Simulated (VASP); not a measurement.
# MgAuI3 (Pm-3m) in VASP: further runs, part 2 of 2

VASP 6.6.1.

## (4) Single point, PBE

This run uses another cell than the first one, of 36.76 Å³/atom.

Contents of INCAR:

```
PREC = Accurate
ENCUT = 520
EDIFF = 1E-7
ISMEAR = 0
SIGMA = 0.1
LREAL = F
LASPH = T
NELM = 100
ALGO = Normal
ISIF = 2
LWAVE = F
LCHARG = F
GGA = PE
NBANDS = 25
```

Contents of KPOINTS:

```
Automatic mesh
0
Gamma
  4 4 4
```

Contents of POSCAR:

```
MgAuI3
1.0
    5.6859233704      0.0000000000      0.0000000000
    0.0000000000      5.6859233704      0.0000000000
    0.0000000000      0.0000000000      5.6859233704
Mg Au I
1 1 3
Direct
    0.5000000000      0.5000000000      0.5000000000
    0.0000000000      0.0000000000      0.0000000000
    0.5000000000      0.0000000000      0.0000000000
    0.0000000000      0.5000000000      0.0000000000
    0.0000000000      0.0000000000      0.5000000000
```

Potentials or basis: VASP PAW PBE potentials, release 64 (Mg, Au, I).

Launch:

```bash
> cat potpaw_PBE.64/Mg/POTCAR potpaw_PBE.64/Au/POTCAR potpaw_PBE.64/I/POTCAR > POTCAR
> mpirun -np 1 vasp_std > vasp.out
```

OUTCAR:

```text
PREC = Accurate
   ENCUT = 520
   EDIFF = 1E-7
   ISMEAR = 0
   LREAL = F
   LASPH = T
   NELM = 100
   ISIF = 2
   GGA = PE

 ion  position               nearest neighbor table
   1  0.500  0.500  0.500-
   2  0.000  0.000  0.000-   3 2.84   4 2.84   5 2.84   5 2.84   4 2.84   3 2.84
   3  0.500  0.000  0.000-   2 2.84   2 2.84
   4  0.000  0.500  0.000-   2 2.84   2 2.84
   5  0.000  0.000  0.500-   2 2.84   2 2.84
[... 465 lines left out ...]
  Direction    XX          YY          ZZ          XY          YZ          ZX
  --------------------------------------------------------------------------------------
  -------------------------------------------------------------------------------------
  Total        0.0528663      0.0528663      0.0528663      0.0000000      0.0000000     -0.0000000
  in kB        0.4607723      0.4607723      0.4607723      0.0000000      0.0000000     -0.0000000
  external PRESSURE =       0.4607723 kB  Pullay stress =       0.0000000 kB

 VOLUME and BASIS-vectors are now :
 -----------------------------------------------------------------------------
  energy-cutoff  :      520.00
  volume of cell :      183.82
      direct lattice vectors                 reciprocal lattice vectors
     5.685923370  0.000000000  0.000000000     0.175872929  0.000000000  0.000000000
     0.000000000  5.685923370  0.000000000     0.000000000  0.175872929  0.000000000
     0.000000000  0.000000000  5.685923370     0.000000000  0.000000000  0.175872929

 POSITION                                       TOTAL-FORCE (eV/Angst)
 -----------------------------------------------------------------------------------
      2.84296      2.84296      2.84296         0.000000      0.000000      0.000000
      0.00000      0.00000      0.00000         0.000000      0.000000      0.000000
      2.84296      0.00000      0.00000         0.000000      0.000000      0.000000
      0.00000      2.84296      0.00000         0.000000      0.000000      0.000000
      0.00000      0.00000      2.84296         0.000000      0.000000      0.000000
 -----------------------------------------------------------------------------------
    total drift:                               -0.000000      0.000000     -0.000000

  FREE ENERGIE OF THE ION-ELECTRON SYSTEM (eV)
  ---------------------------------------------------
  free  energy   TOTEN  =        -9.0913990621 eV

  energy  without entropy=       -9.0585634184  energy(sigma->0) =       -9.07498124
```

OSZICAR:

```text
N       E                     dE             d eps       ncg     rms          rms(c)
DAV:   1     0.179877433280E+03    0.17988E+03   -0.13014E+04   500   0.111E+03
DAV:   2     0.344944830876E+01   -0.17643E+03   -0.16428E+03   622   0.182E+02
DAV:   3    -0.100052251903E+02   -0.13455E+02   -0.13265E+02   593   0.529E+01
DAV:   4    -0.102780315727E+02   -0.27281E+00   -0.27259E+00   670   0.830E+00
DAV:   5    -0.102838161109E+02   -0.57845E-02   -0.57840E-02   638   0.119E+00    0.113E+01
DAV:   6    -0.923237948083E+01    0.10514E+01   -0.14094E+00   517   0.105E+01    0.762E+00
DAV:   7    -0.914900971450E+01    0.83370E-01   -0.10999E+00   544   0.358E+00    0.184E+00
DAV:   8    -0.910526044487E+01    0.43749E-01   -0.15020E-01   584   0.198E+00    0.225E+00
DAV:   9    -0.909239091796E+01    0.12870E-01   -0.34995E-02   593   0.143E+00    0.535E-01
DAV:  10    -0.909156164529E+01    0.82927E-03   -0.41397E-03   534   0.332E-01    0.112E-01
DAV:  11    -0.909140028410E+01    0.16136E-03   -0.47649E-04   571   0.146E-01    0.727E-02
DAV:  12    -0.909139953786E+01    0.74624E-06   -0.83237E-05   563   0.738E-02    0.191E-02
DAV:  13    -0.909139931364E+01    0.22422E-06   -0.10905E-05   595   0.343E-02    0.627E-03
DAV:  14    -0.909139920200E+01    0.11164E-06   -0.18640E-06   553   0.996E-03    0.675E-03
DAV:  15    -0.909139903115E+01    0.17085E-06   -0.62978E-07   595   0.662E-03    0.868E-04
DAV:  16    -0.909139906210E+01   -0.30952E-07   -0.57925E-08   298   0.149E-03
   1 F= -.90913991E+01 E0= -.90749812E+01  d E =-.328356E-01
```

It took 21 s on 1 thread of Intel Xeon 6975P-C (Granite Rapids), shared host; peak memory 0.28 GiB.

What came out:

- Free energy: -9.0914 eV
- Pressure: 0.0 GPa
- Band gap on the k mesh: zero (bands 17 and 18 overlap by 2.51 eV)

Levels at points of the mesh, in eV from the Fermi level:
| k point | band 13 | band 14 | band 15 | band 16 | band 17 | band 18 | band 19 | band 20 | band 21 | band 22 |
| --- | --- | --- | --- | --- | --- | --- | --- | --- | --- | --- |
| (0.00, 0.00, 0.00) | -1.60 | -1.60 | -1.27 | -1.27 | -1.27 | -1.22 | -0.37 | 4.52 | 4.52 | 4.72 |
| (0.50, 0.00, 0.00) | -1.88 | -1.53 | -1.53 | -1.35 | -1.35 | 0.50 | 2.31 | 3.51 | 3.84 | 3.84 |
| (0.50, 0.50, 0.00) | -2.32 | -1.46 | -1.46 | -0.68 | 0.39 | 1.27 | 2.91 | 3.77 | 3.77 | 4.60 |
| (0.50, 0.50, 0.50) | -0.91 | -0.66 | -0.66 | -0.66 | 1.29 | 1.29 | 4.34 | 4.34 | 4.34 | 4.80 |

Caveat: spin-orbit coupling is left out, which moves the levels of the heavy elements.

## (5) The runs side by side

| task | cell | k mesh | cutoff (eV) | gap on the mesh (eV) | pressure (GPa) |
| --- | --- | --- | --- | --- | --- |
| single point | a = 5.672 Å, 5 atoms | 8 × 8 × 8 | 520 | none | -0.1 |
| relaxation of cell and atoms | relaxed from a = 5.686 Å, 5 atoms | 8 × 8 × 8 | 600 | none | 0.0 |
| single point | a = 5.686 Å, 5 atoms | 4 × 4 × 4 | 520 | none | 0.0 |

Alike in all rows: level PBE; potentials or basis VASP PAW PBE potentials, release 64 (Mg, Au, I); no spin polarisation; smearing gaussian 0.1 eV.

Caveats: spin-orbit coupling is left out, which moves the levels of the heavy elements.

Absolute energies hang on the potentials; compare differences alone.
